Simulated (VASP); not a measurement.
Al2O3, 5 atoms in the cell. The structure is trigonal, space group R3m (No. 160). The conventional cell has a = 3.002 Å, b = 3.002 Å, c = 17.300 Å, α = 90.00°, β = 90.00°, γ = 120.00°. Within 2.6 Å of Al (site symmetry 3m) lie 6 O at 1.96 to 1.98 Å. Within 2.3 Å of Al (site symmetry 3m) lie 5 O at 1.73 to 1.96 Å. O (site symmetry 3m) has 3 Al at 1.73 Å within 2.3 Å. O (site symmetry 3m) has 4 Al at 1.92 to 1.98 Å and 6 O at 2.56 to 2.61 Å within 2.7 Å. Within 2.6 Å of O (site symmetry 3m) lie 4 Al at 1.96 Å and 6 O at 2.56 to 2.60 Å. 

```yaml
Program: VASP 6.6.1
Task: single point
Functional: PBEsol
Potentials_or_basis: VASP PAW PBE potentials, release 64 (Al, O)
Cutoff: 600 eV
k_mesh: 9 × 9 × 9
Occupations: gaussian, width 0.01 eV
Spin: no spin polarisation
Dipole_correction: no
Further_INCAR_settings: ALGO = Normal; EDIFF = 1e-06; NBANDS = 20
```

Potentials or basis: VASP PAW PBE potentials, release 64 (Al, O).

Run with:

```console
$ cat potpaw_PBE.64/Al/POTCAR potpaw_PBE.64/O/POTCAR > POTCAR
$ mpirun -np 1 vasp_std > vasp.out
```

Hardware: 1 thread of AMD EPYC 7R13 Processor (Zen 3) (shared host).

Problem. Estimate the wall time of this run.

Solution. Run time: 3.5 min on 1 thread of AMD EPYC 7R13 Processor (Zen 3), with other jobs on the host, peak memory 0.3 GiB. Counts: scf iterations 13, k points 85.
